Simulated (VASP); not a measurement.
Nb3Sn: single point with PBE

Nb3Sn:

```
CELL_PARAMETERS angstrom
-2.02247 2.02247 4.51774
2.02247 -2.02247 4.51774
2.02247 2.02247 -4.51774
ATOMIC_POSITIONS crystal
Nb 0.50000 0.50000 0.00000
Nb 0.25000 0.75000 0.50000
Nb 0.75000 0.25000 0.50000
Sn 0.00000 0.00000 0.00000
```

| Property | Result |
| --- | --- |
| Program | VASP 6.6.1 |
| Task | single point |
| Functional | PBE |
| Potentials or basis | VASP PAW PBE potentials, release 64 (Nb_sv, Sn_d) |
| Cutoff | 520 eV |
| k mesh | 6 × 6 × 6 |
| Occupations | gaussian, width 0.1 eV |
| Spin | no spin polarisation |
| Dipole correction | no |
| Further INCAR settings | ALGO = Normal; EDIFF = 1e-06; NBANDS = 34 |

```yaml
Pressure: 4.6 GPa
Band_gap_on_the_k_mesh: zero (an odd number of electrons rules out a gap without spin polarisation)
```

Stress tensor (GPa, compression positive):
```
3.96 0.00 0.00
0.00 3.96 0.00
0.00 0.00 5.93
```

Levels at points of the mesh, in eV from the Fermi level:
| k point | band 22 | band 23 | band 24 | band 25 | band 26 | band 27 | band 28 | band 29 | band 30 | band 31 |
| --- | --- | --- | --- | --- | --- | --- | --- | --- | --- | --- |
| (0.00, 0.00, 0.00) | -2.45 | -2.45 | -1.37 | -0.22 | -0.22 | -0.18 | 1.07 | 1.14 | 1.54 | 2.87 |
| (0.50, 0.00, 0.00) | -2.27 | -1.31 | -1.24 | -0.19 | -0.06 | 0.16 | 0.34 | 1.05 | 1.34 | 1.53 |
| (0.50, 0.50, 0.00) | -2.26 | -2.22 | -1.46 | -0.52 | -0.46 | 0.29 | 0.80 | 1.15 | 1.57 | 1.90 |
| (0.50, 0.50, 0.50) | -2.39 | -2.39 | -2.21 | -0.93 | 0.07 | 0.07 | 0.44 | 1.66 | 2.54 | 2.54 |

It took 98 s on 1 thread of Intel(R) Xeon(R) Platinum 8259CL CPU @ 2.50GHz (Skylake/Cascade Lake), on a shared host, peak memory 0.26 GiB.

Caveat: the cell stands under pressure; spin-orbit coupling is left out, which moves the levels of the heavy elements.
